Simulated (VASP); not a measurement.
**CsH: relaxation of cell and atoms with r2SCAN**

The system is CsH.

```xyz
2
Lattice="3.8184 0.0000 0.0000 0.0000 3.8184 0.0000 0.0000 0.0000 3.8184" Properties=species:S:1:pos:R:3 pbc="T T T"
Cs    0.0000    0.0000    0.0000
H     1.9092    1.9092    1.9092
```

| Item | Value |
| --- | --- |
| Program | VASP 6.6.1 |
| Task | relaxation of cell and atoms |
| Functional | r2SCAN |
| Potentials or basis | VASP PAW PBE potentials, release 64 (Cs_sv, H) |
| Cutoff | 550 eV |
| k mesh | 6 × 6 × 6 |
| Occupations | gaussian, width 0.01 eV |
| Spin | no spin polarisation |
| Target pressure | -2 GPa |
| Dipole correction | no |
| Further INCAR settings | ALGO = Normal; EDIFF = 1e-07; IBRION = 2; EDIFFG = -0.002; NSW = 100; ISIF = 3 |

```
Relaxed volume                                             : 35.46 Å³/atom
Relaxed cell                                               : a = 4.139 Å, b = 4.139 Å, c = 4.139 Å, α = 90.00°, β = 90.00°, γ = 90.00°
Space group after relaxing (to 0.1 Å)                      : Pm-3m (No. 221)
Energy change on relaxing (the run minimises the enthalpy) : +58.5 meV/atom
Ionic steps                                                : 5
Pressure after relaxing                                    : -2.0 GPa
Band gap on the k mesh                                     : 2.72 eV (least direct gap 3.18 eV)
```

The path:
```csv
step,energy change (eV),largest force (eV/Å),pressure (GPa),volume (Å³)
1,0.0000,0.0000,0.02,55.67
2,0.0056,0.0000,-0.62,58.56
3,0.0645,0.0000,-1.67,66.35
4,0.0990,0.0000,-1.90,69.43
5,0.1170,0.0000,-2.00,70.91
```

Final structure:
```
Cs H
1.0
     4.13908    0.00000    0.00000
     0.00000    4.13908    0.00000
     0.00000    0.00000    4.13908
Cs H
1 1
Direct
  0.00000 0.00000 0.00000
  0.50000 0.50000 0.50000
```

Levels at points of the mesh, in eV from the valence-band top:
| k point | band 3 | band 4 | band 5 | band 6 | band 7 | band 8 |
| --- | --- | --- | --- | --- | --- | --- |
| (0.00, 0.00, 0.00) | -8.79 | -8.79 | -1.71 | 3.74 | 3.74 | 6.18 |
| (0.50, 0.00, 0.00) | -8.71 | -8.71 | -0.46 | 2.72 | 4.37 | 6.02 |
| (0.50, 0.50, 0.00) | -9.45 | -8.64 | -0.88 | 4.42 | 5.97 | 6.17 |
| (0.50, 0.50, 0.50) | -9.34 | -9.34 | 0.00 | 3.22 | 3.22 | 3.22 |

Wall time 3.8 min on 1 thread of Intel(R) Xeon(R) Processor (Emerald Rapids), with other jobs on the host, peak memory 0.18 GiB.

Caveat: the cell is relaxed towards a set pressure, so the run minimises the enthalpy, not the energy; the volume moved by over 15 % at a fixed basis, so the end points are rough; the PAW data sets were made with another functional, which shifts forces and pressure a little; spin-orbit coupling is left out, which moves the levels of the heavy elements. A k mesh can miss the band edges.
